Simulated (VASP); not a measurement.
# W in VASP: single point with PBE

Aim: the single point of W with PBE.

Everything below comes from runs of VASP 6.6.1. Logs are shortened: lines on timing, memory, paths and dates and some standing lists are left out, and cuts for length are marked.

### 1 The cell of the first run

The cell holds a slab with vacuum, 4 atoms: a = 2.874 Å, b = 2.874 Å, c = 28.324 Å, α = 90.00°, β = 90.00°, γ = 109.47°.

### 2 Single point, PBE

INCAR reads:

```
PREC = Accurate
ENCUT = 400
EDIFF = 1E-6
ISMEAR = 1
SIGMA = 0.1
LREAL = False
LASPH = True
NELM = 120
ALGO = Normal
ISIF = 2
LWAVE = False
LCHARG = False
LDIPOL = True
IDIPOL = 3
DIPOL = 0.5 0.5 0.648
GGA = PE
NBANDS = 36
GGA_COMPAT = False
NELMDL = -8
```

KPOINTS reads:

```
Automatic mesh
0
Gamma
  12 12 1
```

POSCAR reads:

```
W
1.0
    2.8740883613      0.0000000043      0.0000000000
   -0.9580294159      2.7097165067      0.0000000000
    0.0000000000      0.0000000000     28.3235772013
W
4
Direct
    0.9954337499      0.0045662501      0.5347296353
    0.4948356066      0.5051643934      0.6106312306
    0.9951495395      0.0048504605      0.6877434315
    0.4948842166      0.5051157834      0.7607531046
```

Potentials or basis: VASP PAW PBE potentials, release 64 (W_sv).

Command:

```bash
$ cat potpaw_PBE.64/W_sv/POTCAR > POTCAR
$ mpirun -np 1 vasp_std > vasp.out
```

OUTCAR:

```text
PREC = Accurate
   ENCUT = 400
   EDIFF = 1E-6
   ISMEAR = 1
   LREAL = False
   LASPH = True
   NELM = 120
   ISIF = 2
   GGA = PE
   NELMDL = -8

 ion  position               nearest neighbor table
   1  0.995  0.005  0.535-   2 2.72   2 2.72   2 3.18   2 3.18
   2  0.495  0.505  0.611-   1 2.72   1 2.72   3 2.74   3 2.74   1 3.18   1 3.18   3 3.20   3 3.21

   3  0.995  0.005  0.688-   4 2.65   4 2.65   2 2.74   2 2.74   4 3.13   4 3.13   2 3.20   2 3.21

   4  0.495  0.505  0.761-   3 2.65   3 2.65   3 3.13   3 3.13

  LATTYP: Found a base centered orthorhombic cell.
 ALAT       =     3.3187114144
 B/A-ratio  =     1.4142135392
 C/A-ratio  =     8.5345104362

  Lattice vectors:

 A1 = (   2.8740883613,   0.0000000043,   0.0000000000)
 A2 = (  -0.9580294159,   2.7097165067,   0.0000000000)
 A3 = (   0.0000000000,   0.0000000000,  28.3235772013)

Analysis of symmetry for initial positions (statically):
=====================================================================
 Subroutine PRICEL returns:
 Original cell was already a primitive cell.

 Routine SETGRP: Setting up the symmetry group for a
 base centered orthorhombic supercell.

 Subroutine GETGRP returns: Found  2 space group operations
 (whereof  2 operations were pure point group operations)
 out of a pool of  8 trial point group operations.

The static configuration has the point symmetry C_1h.

Analysis of symmetry for dynamics (positions and initial velocities):
=====================================================================
 Subroutine PRICEL returns:
 Original cell was already a primitive cell.

 Routine SETGRP: Setting up the symmetry group for a
 base centered orthorhombic supercell.

 Subroutine GETGRP returns: Found  2 space group operations
 (whereof  2 operations were pure point group operations)
 out of a pool of  8 trial point group operations.

The dynamic configuration has the point symmetry C_1h.

 Subroutine INISYM returns: Found  2 space group operations
 (whereof  2 operations are pure point group operations),
 and found     1 'primitive' translations

----------------------------------------------------------------------------------------

                                     Primitive cell

  volume of cell :     220.5830

  direct lattice vectors                    reciprocal lattice vectors
     2.874088361  0.000000004  0.000000000     0.347936415  0.123014094  0.000000000
    -0.958029416  2.709716507  0.000000000    -0.000000001  0.369042295  0.000000000
     0.000000000  0.000000000 28.323577201     0.000000000  0.000000000  0.035306275

  length of vectors
     2.874088361  2.874088361 28.323577201     0.369042295  0.369042295  0.035306275

  position of ions in fractional coordinates (direct lattice)
     0.995433750  0.004566250  0.534729635
     0.494835607  0.505164393  0.610631231
     0.995149539  0.004850461  0.687743432
     0.494884217  0.505115783  0.760753105

  ion indices of the primitive-cell ions
   primitive index   ion index
                 1           1
                 2           2
                 3           3
                 4           4

----------------------------------------------------------------------------------------

 KPOINTS: Automatic mesh

Automatic generation of k-mesh.
 Grid dimensions read from file:
 generate k-points for:   12   12    1

 Generating k-lattice:

  Cartesian coordinates                     Fractional coordinates (reciprocal lattice)
     0.028994701  0.010251174  0.000000000     0.083333333 -0.000000000  0.000000000
    -0.000000000  0.030753525  0.000000000     0.000000000  0.083333333  0.000000000
     0.000000000  0.000000000  0.035306275     0.000000000  0.000000000  1.000000000

  Length of vectors
     0.030753525  0.030753525  0.035306275

  Shift w.r.t. Gamma in fractional coordinates (k-lattice)
     0.000000000  0.000000000  0.000000000

 Subroutine IBZKPT returns following result:
 ===========================================

 Found     43 irreducible k-points:

 Following reciprocal coordinates:
            Coordinates               Weight
  0.000000  0.000000  0.000000      1.000000
  0.083333 -0.000000  0.000000      4.000000
  0.166667 -0.000000  0.000000      4.000000
  0.250000 -0.000000  0.000000      4.000000
  0.333333 -0.000000  0.000000      4.000000
  0.416667  0.000000  0.000000      4.000000
[... 16 lines left out ...]
  0.500000  0.166667  0.000000      4.000000
 -0.416667  0.166667  0.000000      4.000000
 [... further k-points ...]
   k-points           NKPTS =     43   k-points in BZ     NKDIM =     43   number of bands    NBANDS=     36
   number of dos      NEDOS =    301   number of ions     NIONS =      4
   total plane-waves  NPLWV =  76800
   dimension x,y,z NGX =    20 NGY =   20 NGZ =  192
   dimension x,y,z NGXF=    40 NGYF=   40 NGZF=  384
   ions per type =               4
   NGX,Y,Z   is equivalent  to a cutoff of  11.57, 11.57, 11.27 a.u.
   NGXF,Y,Z  is equivalent  to a cutoff of  23.14, 23.14, 22.54 a.u.
 SYSTEM =  unknown system
   PREC   = accura    normal or accurate (medium, high low for compatibility)
   ISTART =      0    job   : 0-new  1-cont  2-samecut
   ICHARG =      2    charge: 1-file 2-atom 10-const
   ISPIN  =      1    spin polarized calculation?
   LNONCOLLINEAR =      F non collinear calculations
   LSORBIT =      F    spin-orbit coupling
   LASPH  =      T    aspherical Exc in radial PAW
   ENCUT  =  400.0 eV  29.40 Ry    5.42 a.u.   4.69  4.69 46.19*2*pi/ulx,y,z
   NELM   =    120;   NELMIN=  2; NELMDL= -8     # of ELM steps
   EDIFF  = 0.1E-05   stopping-criterion for ELM
   LREAL  =      F    real-space projection
   EDIFFG = 0.1E-04   stopping-criterion for IOM
   NSW    =      0    number of steps for IOM
   IBRION =     -1    ionic relax: 0-MD 1-quasi-New 2-CG
   NFREE  =      0    steps in history (QN), initial steepest desc. (CG)
   ISIF   =      2    stress and relaxation
   ISYM   =      2    0-nonsym 1-usesym 2-fastsym
   POTIM  = 0.5000    time-step for ionic-motion
   TEBEG  =    0.0;   TEEND  =   0.0 temperature during run
   PSTRESS=    0.0 pullay stress
   NELECT =      56.0000    total number of electrons
   NUPDOWN=      -1.0000    fix difference up-down
   EMIN   =  10.00;   EMAX   =-10.00  energy-range for DOS
   EFERMI =   0.00;   METHOD = LEGACY
   ISMEAR =     1;   SIGMA  =   0.10  broadening in eV -4-tet -1-fermi 0-gaus
   EFERMI_NEDOS =   21; number of points for ismear=-14 and -15
   IALGO  =     38    algorithm
   IMIX   =      4    mixing-type and parameters
     AMIX     =   0.40;   BMIX     =  1.00
     AMIX_MAG =   1.60;   BMIX_MAG =  1.00
  volume/ion in A,a.u.               =      55.15       372.14
  Fermi-wavevector in a.u.,A,eV,Ry     =   1.036605  1.958900 14.620152  1.074551
  Thomas-Fermi vector in A             =   2.171004
   LORBIT       =      0    0 simple, 1 ext, 2 COOP (PROOUT), +10 PAW based schemes
   GGA     = PE    functional components
   LHFCALC =     F    Hartree Fock is set to
   AEXX    =    0.0000 exact exchange contribution
   IVDW    =     0    specifies the selected vdW correction
   LEPSILON=     F    determine dielectric tensor
   LRPA    =     F    only Hartree local field effects (RPA)
 non-spin polarized calculation
 Methfessel and Paxton  Order N= 1 SIGMA  =   0.10
  energy-cutoff  :      400.00
  volume of cell :      220.58
 maximum number of plane-waves:      4045
   NGX =  9   NGY =  9   NGZ = 93

 dipolmoment           0.000000      0.000000      0.000035 electrons x Angstroem

 number of electron      56.0000000 magnetization

 dipolmoment           0.000000      0.000000     -0.003484 electrons x Angstroem

 Free energy of the ion-electron system (eV)
  ---------------------------------------------------
  ext. energy  EPLUGINS =         0.00000000
  ---------------------------------------------------
  free energy    TOTEN  =       -48.24162912 eV

  energy without entropy =      -48.24029846  energy(sigma->0) =      -48.24118557

 E-fermi :   0.0295     XC(G=0):  -4.8348

 val. band max:        0.0207052634   @ k =   0.3333   0.1667   0.0000
 cond. band min:       0.0507074436   @ k =   0.1667   0.0833   0.0000
 fundamental gap:      0.0300021802
 Fermi energy:         0.0294583208

 k-point     1 :       0.0000    0.0000    0.0000
  band No.  band energies     occupation
      1     -74.2488      2.00000
      2     -74.1836      2.00000
      3     -74.1126      2.00000
      4     -74.0522      2.00000
      5     -38.9195      2.00000
      6     -38.6511      2.00000
[... 28 lines left out ...]
     35       1.9498     -0.00000
     36       2.1809      0.00000

 k-point     2 :       0.0833   -0.0000    0.0000
  band No.  band energies     occupation
      1     -74.2448      2.00000
      2     -74.1808      2.00000
      3     -74.1110      2.00000
      4     -74.0510      2.00000
      5     -38.9029      2.00000
      6     -38.6642      2.00000
[... 28 lines left out ...]
     35       2.0851      0.00000
     36       2.2275      0.00000

 k-point     3 :       0.1667   -0.0000    0.0000
  band No.  band energies     occupation
      1     -74.2337      2.00000
      2     -74.1732      2.00000
      3     -74.1069      2.00000
      4     -74.0478      2.00000
      5     -38.8569      2.00000
      6     -38.7045      2.00000
[... 28 lines left out ...]
     35       2.0112     -0.00000
     36       2.2944      0.00000
[... 742 lines left out ...]
 k-point    23 :       0.5000    0.1667    0.0000
  band No.  band energies     occupation
      1     -74.1822      2.00000
      2     -74.1373      2.00000
      3     -74.0820      2.00000
      4     -74.0263      2.00000
      5     -38.8899      2.00000
      6     -38.8413      2.00000
[... 28 lines left out ...]
     35       3.9212      0.00000
     36       3.9813      0.00000

 k-point    24 :      -0.4167    0.1667    0.0000
  band No.  band energies     occupation
      1     -74.1923      2.00000
      2     -74.1409      2.00000
      3     -74.0822      2.00000
      4     -74.0251      2.00000
      5     -38.8408      2.00000
      6     -38.7784      2.00000
[... 28 lines left out ...]
     35       3.5361      0.00000
     36       3.8336      0.00000

 [... further k-points ...]

------------------------ aborting loop because EDIFF is reached ----------------------------------------

 vacuum level on the upper side and lower side of the slab       (xc-potential included)        -0.049         0.030

  FORCE on cell =-STRESS in cart. coord.  units (eV):
  Direction    XX          YY          ZZ          XY          YZ          ZX
  --------------------------------------------------------------------------------------
  -------------------------------------------------------------------------------------
  Total      -10.8896784    -11.7627609     -0.9469510     -1.2347253     -0.0117417      0.0166053
  in kB      -79.0958248    -85.4373515     -6.8780605     -8.9682733     -0.0852841      0.1206103
  external PRESSURE =     -57.1370789 kB  Pullay stress =       0.0000000 kB

 VOLUME and BASIS-vectors are now :
 -----------------------------------------------------------------------------
  energy-cutoff  :      400.00
  volume of cell :      220.58
      direct lattice vectors                 reciprocal lattice vectors
     2.874088361  0.000000004  0.000000000     0.347936415  0.123014094  0.000000000
    -0.958029416  2.709716507  0.000000000    -0.000000001  0.369042295  0.000000000
     0.000000000  0.000000000 28.323577201     0.000000000  0.000000000  0.035306275

 POSITION                                       TOTAL-FORCE (eV/Angst)
 -----------------------------------------------------------------------------------
      2.85659      0.01237     15.14546        -0.008158      0.005769      0.610033
      0.93824      1.36885     17.29526         0.013630     -0.009638     -0.745644
      2.85550      0.01314     19.47935        -0.010239      0.007240      0.078173
      0.93843      1.36872     21.54725         0.004767     -0.003371      0.057437
 -----------------------------------------------------------------------------------
    total drift:                                0.000516     -0.000365      0.000247

  FREE ENERGIE OF THE ION-ELECTRON SYSTEM (eV)
  ---------------------------------------------------
  free  energy   TOTEN  =       -48.2416291247 eV

  energy  without entropy=      -48.2402984621  energy(sigma->0) =      -48.24118557

 vacuum level on the upper side and lower side of the slab         4.683         4.765
```

Run time: 7.8 min. Hardware: 1 thread of Intel Xeon 8481C, shared host; peak memory 0.34 GiB.

What came out:

- Free energy: -48.2416 eV
- Largest force: 0.746 eV/Å
- Band gap on the k mesh: zero (bands 28 and 29 overlap by 1.66 eV)

Forces in eV/Å, atoms in the order of the input:
```
W   -0.008  0.006  0.610
W    0.014 -0.010 -0.746
W   -0.010  0.007  0.078
W    0.005 -0.003  0.057
```

Caveat: spin-orbit coupling is left out, which moves the levels of the heavy elements.

The gap in the log of VASP goes by the Fermi energy; the results here count the filled bands.